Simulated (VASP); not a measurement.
# Co in VASP: single point with PBE

Aim: the single point of Co with PBE.

Program: VASP 6.6.1. These are calculated values, not measurements. Logs are shortened: lines on timing, memory, paths and dates and some standing lists are left out, and cuts for length are marked.

## (1) The cell of the first run

The cell holds a slab with vacuum, 3 atoms: a = 2.500 Å, b = 2.500 Å, c = 17.082 Å, α = 90.00°, β = 90.00°, γ = 120.00°.

## (2) Single point, PBE

Contents of INCAR:

```
PREC     = Accurate       # precision mode
ENCUT    = 520            # plane-wave cutoff, eV
EDIFF    = 1E-6           # SCF threshold, eV
ISMEAR   = -1             # smearing method
SIGMA    = 0.03           # smearing width, eV
LREAL    = F              # projectors in reciprocal space
LASPH    = T              # aspherical terms in the spheres
NELM     = 120            # most SCF steps
ALGO     = Normal         # electronic algorithm
ISIF     = 2              # what is computed and relaxed
LWAVE    = F              # write WAVECAR
LCHARG   = T              # write CHGCAR
GGA      = PE             # functional
LELF     = T              # ELF
LVHAR    = T            
NBANDS   = 20             # bands
GGA_COMPAT= F            
NELMDL   = -8
```

Contents of KPOINTS:

```
regular mesh
0
Gamma
  5 5 1
```

Contents of POSCAR:

```
Co
1.0
    2.5000000000      0.0000000000      0.0000000000
   -1.2500000000      2.1650640000      0.0000000000
    0.0000000000      0.0000000000     17.0824830000
Co
3
Direct
    0.9964630000      0.9965560000      0.3812910000
    0.3264520000      0.6662370000      0.4973590000
    0.6699700000      0.3339420000      0.6210810000
```

Potentials or basis: VASP PAW PBE potentials, release 64 (Co).

On the command line:

```console
$ cat potpaw_PBE.64/Co/POTCAR > POTCAR
$ mpirun -np 1 vasp_std > vasp.out
```

OUTCAR:

```text
PREC = Accurate
   ENCUT = 520
   EDIFF = 1E-6
   ISMEAR = -1
   LREAL = F
   LASPH = T
   NELM = 120
   ISIF = 2
   GGA = PE
   NELMDL = -8

 ion  position               nearest neighbor table
   1  0.996  0.997  0.381-   2 2.44   2 2.46   2 2.46
   2  0.326  0.666  0.497-   1 2.44   1 2.46   1 2.46   3 2.55   3 2.56   3 2.57
   3  0.670  0.334  0.621-   2 2.55   2 2.56   2 2.57

  LATTYP: Found a hexagonal cell.
 ALAT       =     2.5000000000
 C/A-ratio  =     6.8329932000

  Lattice vectors:

 A1 = (   2.5000000000,   0.0000000000,   0.0000000000)
 A2 = (  -1.2500000000,   2.1650640000,   0.0000000000)
 A3 = (   0.0000000000,   0.0000000000,  17.0824830000)

Analysis of symmetry for initial positions (statically):
=====================================================================
 Subroutine PRICEL returns:
 Original cell was already a primitive cell.

 Routine SETGRP: Setting up the symmetry group for a
 hexagonal supercell.

 Subroutine GETGRP returns: Found  1 space group operations
 (whereof  1 operations were pure point group operations)
 out of a pool of 24 trial point group operations.

The static configuration has the point symmetry C_1 .

Analysis of symmetry for dynamics (positions and initial velocities):
=====================================================================
 Subroutine PRICEL returns:
 Original cell was already a primitive cell.

 Routine SETGRP: Setting up the symmetry group for a
 hexagonal supercell.

 Subroutine GETGRP returns: Found  1 space group operations
 (whereof  1 operations were pure point group operations)
 out of a pool of 24 trial point group operations.

The dynamic configuration has the point symmetry C_1 .

 Subroutine INISYM returns: Found  1 space group operations
 (whereof  1 operations are pure point group operations),
 and found     1 'primitive' translations

----------------------------------------------------------------------------------------

                                     Primitive cell

  volume of cell :      92.4617

  direct lattice vectors                    reciprocal lattice vectors
     2.500000000  0.000000000  0.000000000     0.400000000  0.230940055  0.000000000
    -1.250000000  2.165064000  0.000000000     0.000000000  0.461880111  0.000000000
     0.000000000  0.000000000 17.082483000     0.000000000  0.000000000  0.058539499

  length of vectors
     2.500000000  2.500000425 17.082483000     0.461880189  0.461880111  0.058539499

  position of ions in fractional coordinates (direct lattice)
     0.996463000  0.996556000  0.381291000
     0.326452000  0.666237000  0.497359000
     0.669970000  0.333942000  0.621081000

  ion indices of the primitive-cell ions
   primitive index   ion index
                 1           1
                 2           2
                 3           3

----------------------------------------------------------------------------------------

 KPOINTS: regular mesh

Automatic generation of k-mesh.
 Grid dimensions read from file:
 generate k-points for:    5    5    1

 Generating k-lattice:

  Cartesian coordinates                     Fractional coordinates (reciprocal lattice)
     0.080000000  0.046188011  0.000000000     0.200000000 -0.000000000  0.000000000
     0.000000000  0.092376022  0.000000000     0.000000000  0.200000000  0.000000000
     0.000000000  0.000000000  0.058539499     0.000000000  0.000000000  1.000000000

  Length of vectors
     0.092376038  0.092376022  0.058539499

  Shift w.r.t. Gamma in fractional coordinates (k-lattice)
     0.000000000  0.000000000  0.000000000

 Subroutine IBZKPT returns following result:
 ===========================================

 Found     13 irreducible k-points:

 Following reciprocal coordinates:
            Coordinates               Weight
  0.000000  0.000000  0.000000      1.000000
  0.200000  0.000000  0.000000      2.000000
  0.000000  0.200000  0.000000      2.000000
 -0.200000  0.200000  0.000000      2.000000
  0.400000  0.000000  0.000000      2.000000
  0.000000  0.400000  0.000000      2.000000
 -0.400000  0.400000  0.000000      2.000000
  0.200000  0.200000  0.000000      2.000000
 -0.200000  0.400000  0.000000      2.000000
 -0.400000  0.200000  0.000000      2.000000
  0.400000  0.200000  0.000000      2.000000
 -0.200000 -0.400000  0.000000      2.000000
  0.400000  0.400000  0.000000      2.000000
   k-points           NKPTS =     13   k-points in BZ     NKDIM =     13   number of bands    NBANDS=     20
   number of dos      NEDOS =    301   number of ions     NIONS =      3
   total plane-waves  NPLWV =  51200
   dimension x,y,z NGX =    20 NGY =   20 NGZ =  128
   dimension x,y,z NGXF=    40 NGYF=   40 NGZF=  256
   ions per type =               3
   NGX,Y,Z   is equivalent  to a cutoff of  13.30, 13.30, 12.46 a.u.
   NGXF,Y,Z  is equivalent  to a cutoff of  26.60, 26.60, 24.91 a.u.
 SYSTEM =  unknown system
   PREC   = accura    normal or accurate (medium, high low for compatibility)
   ISTART =      0    job   : 0-new  1-cont  2-samecut
   ICHARG =      2    charge: 1-file 2-atom 10-const
   ISPIN  =      1    spin polarized calculation?
   LNONCOLLINEAR =      F non collinear calculations
   LSORBIT =      F    spin-orbit coupling
   LASPH  =      T    aspherical Exc in radial PAW
   ENCUT  =  520.0 eV  38.22 Ry    6.18 a.u.   4.65  4.65 31.76*2*pi/ulx,y,z
   NELM   =    120;   NELMIN=  2; NELMDL= -8     # of ELM steps
   EDIFF  = 0.1E-05   stopping-criterion for ELM
   LREAL  =      F    real-space projection
   EDIFFG = 0.1E-04   stopping-criterion for IOM
   NSW    =      0    number of steps for IOM
   IBRION =     -1    ionic relax: 0-MD 1-quasi-New 2-CG
   NFREE  =      0    steps in history (QN), initial steepest desc. (CG)
   ISIF   =      2    stress and relaxation
   ISYM   =      2    0-nonsym 1-usesym 2-fastsym
   POTIM  = 0.5000    time-step for ionic-motion
   TEBEG  =    0.0;   TEEND  =   0.0 temperature during run
   PSTRESS=    0.0 pullay stress
   NELECT =      27.0000    total number of electrons
   NUPDOWN=      -1.0000    fix difference up-down
   EMIN   =  10.00;   EMAX   =-10.00  energy-range for DOS
   EFERMI =   0.00;   METHOD = LEGACY
   ISMEAR =    -1;   SIGMA  =   0.03  broadening in eV -4-tet -1-fermi 0-gaus
   EFERMI_NEDOS =   21; number of points for ismear=-14 and -15
   IALGO  =     38    algorithm
   IMIX   =      4    mixing-type and parameters
     AMIX     =   0.40;   BMIX     =  1.00
     AMIX_MAG =   1.60;   BMIX_MAG =  1.00
  volume/ion in A,a.u.               =      30.82       207.99
  Fermi-wavevector in a.u.,A,eV,Ry     =   1.086114  2.052458 16.050033  1.179644
  Thomas-Fermi vector in A             =   2.222244
   LORBIT       =      0    0 simple, 1 ext, 2 COOP (PROOUT), +10 PAW based schemes
   GGA     = PE    functional components
   LHFCALC =     F    Hartree Fock is set to
   AEXX    =    0.0000 exact exchange contribution
   IVDW    =     0    specifies the selected vdW correction
   LEPSILON=     F    determine dielectric tensor
   LRPA    =     F    only Hartree local field effects (RPA)
 non-spin polarized calculation
  energy-cutoff  :      520.00
  volume of cell :       92.46
 maximum number of plane-waves:      2511
   NGX =  9   NGY =  9   NGZ = 63

 number of electron      27.0000004 magnetization

 Free energy of the ion-electron system (eV)
  ---------------------------------------------------
  ext. energy  EPLUGINS =         0.00000000
  ---------------------------------------------------
  free energy    TOTEN  =       -18.57292673 eV

  energy without entropy =      -18.53514267  energy(sigma->0) =      -18.55403470

 E-fermi :   0.4107     XC(G=0):  -5.9082

 val. band max:        0.4056281896   @ k =   0.4000   0.0000   0.0000
 cond. band min:       0.4356215150   @ k =  -0.2000  -0.4000   0.0000
 fundamental gap:      0.0299933254
 Fermi energy:         0.4107348867

 k-point     1 :       0.0000    0.0000    0.0000
  band No.  band energies     occupation
      1      -7.5274      2.00000
      2      -5.5648      2.00000
      3      -4.1901      2.00000
      4      -1.4818      2.00000
      5      -1.3564      2.00000
      6      -1.3481      2.00000
[... 12 lines left out ...]
     19       0.8084      0.00000
     20       4.9994      0.00000

 k-point     2 :       0.2000    0.0000    0.0000
  band No.  band energies     occupation
      1      -6.2354      2.00000
      2      -4.4228      2.00000
      3      -3.2599      2.00000
      4      -2.0569      2.00000
      5      -1.8635      2.00000
      6      -1.4993      2.00000
[... 12 lines left out ...]
     19       3.5397      0.00000
     20       6.1966      0.00000

 k-point     3 :       0.0000    0.2000    0.0000
  band No.  band energies     occupation
      1      -6.2356      2.00000
      2      -4.4234      2.00000
      3      -3.2633      2.00000
      4      -2.0536      2.00000
      5      -1.8619      2.00000
      6      -1.4982      2.00000
[... 12 lines left out ...]
     19       3.5352      0.00000
     20       6.1966      0.00000

 k-point     4 :      -0.2000    0.2000    0.0000
  band No.  band energies     occupation
      1      -6.2355      2.00000
      2      -4.4230      2.00000
      3      -3.2613      2.00000
      4      -2.0568      2.00000
      5      -1.8630      2.00000
      6      -1.4991      2.00000
[... 176 lines left out ...]
 k-point    12 :      -0.2000   -0.4000    0.0000
  band No.  band energies     occupation
      1      -3.2010      2.00000
      2      -3.0419      2.00000
      3      -2.7542      2.00000
      4      -2.5090      2.00000
      5      -2.0710      2.00000
      6      -1.7258      2.00000
[... 12 lines left out ...]
     19       7.6665      0.00000
     20       8.5400      0.00000

 k-point    13 :       0.4000    0.4000    0.0000
  band No.  band energies     occupation
      1      -3.2008      2.00000
      2      -3.0425      2.00000
      3      -2.7527      2.00000
      4      -2.5089      2.00000
      5      -2.0717      2.00000
      6      -1.7232      2.00000
[... 12 lines left out ...]
     19       7.6652      0.00000
     20       8.5395      0.00000

------------------------ aborting loop because EDIFF is reached ----------------------------------------

  FORCE on cell =-STRESS in cart. coord.  units (eV):
  Direction    XX          YY          ZZ          XY          YZ          ZX
  --------------------------------------------------------------------------------------
  -------------------------------------------------------------------------------------
  Total       -4.7077653     -4.7232889     -3.5746468     -0.0017438     -0.0269606     -0.0135116
  in kB      -81.5762320    -81.8452257    -61.9415363     -0.0302173     -0.4671739     -0.2341284
  external PRESSURE =     -75.1209980 kB  Pullay stress =       0.0000000 kB

 VOLUME and BASIS-vectors are now :
 -----------------------------------------------------------------------------
  energy-cutoff  :      520.00
  volume of cell :       92.46
      direct lattice vectors                 reciprocal lattice vectors
     2.500000000  0.000000000  0.000000000     0.400000000  0.230940055  0.000000000
    -1.250000000  2.165064000  0.000000000     0.000000000  0.461880111  0.000000000
     0.000000000  0.000000000 17.082483000     0.000000000  0.000000000  0.058539499

 POSITION                                       TOTAL-FORCE (eV/Angst)
 -----------------------------------------------------------------------------------
      1.24546      2.15761      6.51340        -0.018760      0.010727      0.622737
     -0.01667      1.44245      8.49613         0.042911     -0.007662      0.483308
      1.25750      0.72301     10.60961        -0.024151     -0.003065     -1.106045
 -----------------------------------------------------------------------------------
    total drift:                                0.000083      0.000558     -0.000030

  FREE ENERGIE OF THE ION-ELECTRON SYSTEM (eV)
  ---------------------------------------------------
  free  energy   TOTEN  =       -18.5729267287 eV

  energy  without entropy=      -18.5351426701  energy(sigma->0) =      -18.55403470
```

It took 70 s on 1 thread of Intel Xeon 6975P-C, shared host; peak memory 0.21 GiB.

What came out:

* Free energy: -18.5729 eV
* Largest force: 1.106 eV/Å

Forces in eV/Å, atoms in the order of the input:
```
Co  -0.019  0.011  0.623
Co   0.043 -0.008  0.483
Co  -0.024 -0.003 -1.106
```

Caveat: the k points lie up to 0.58 Å⁻¹ apart; the run has no spin polarisation.
